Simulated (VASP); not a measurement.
Write the native input for VASP 6.6.1 that does the following.

| Quantity | Value |
| --- | --- |
| Task | electric field gradients |
| Functional | PBE |
| Potentials or basis | VASP PAW PBE potentials, release 64 (Bi_d) |
| Cutoff | 400 eV |
| k mesh | 16 × 16 × 16 |
| Occupations | fermi-dirac, width 0.05 eV |
| Spin | no spin polarisation |
| Dipole correction | no |
| Further INCAR settings | ALGO = Normal; EDIFF = 1e-08; NBANDS = 14 |

The structure of Bi lies in POSCAR:

```
Bi
1.0
    0.0000000000      2.4720203478      2.4720203478
    2.4720203478      0.0000000000      2.4720203478
    2.4720203478      2.4720203478      0.0000000000
Bi
1
Direct
    0.0000000000      0.0000000000      0.0000000000
```

This isn't the form of Bi at room conditions, which is rhombohedral.

One way to write it, as run:

INCAR

```
PREC = Accurate
ENCUT = 400
EDIFF = 1E-8
ISMEAR = -1
SIGMA = 0.05
LREAL = F
LASPH = T
NELM = 120
ALGO = Normal
ISIF = 2
LWAVE = F
LCHARG = F
GGA = PE
LEFG = T
NBANDS = 14
GGA_COMPAT = F
```

KPOINTS

```
regular mesh
0
Gamma
  16 16 16
```

Potentials or basis: VASP PAW PBE potentials, release 64 (Bi_d).

Command:

```bash
$ cat potpaw_PBE.64/Bi_d/POTCAR > POTCAR
$ mpirun -np 1 vasp_std > vasp.out
```

It gave:

```yaml
Pressure: 2.8 GPa
Band_gap_on_the_k_mesh: zero (an odd number of electrons rules out a gap without spin polarisation)
Largest_electric_field_gradient_by_atom: zero within the noise of the run
```

Caveat: spin-orbit coupling is left out, which moves the levels of the heavy elements.

Run time: 42 s on 1 thread of AMD EPYC 7R43 64-Core Processor (Zen 3), with other jobs on the host, peak memory 0.12 GiB.
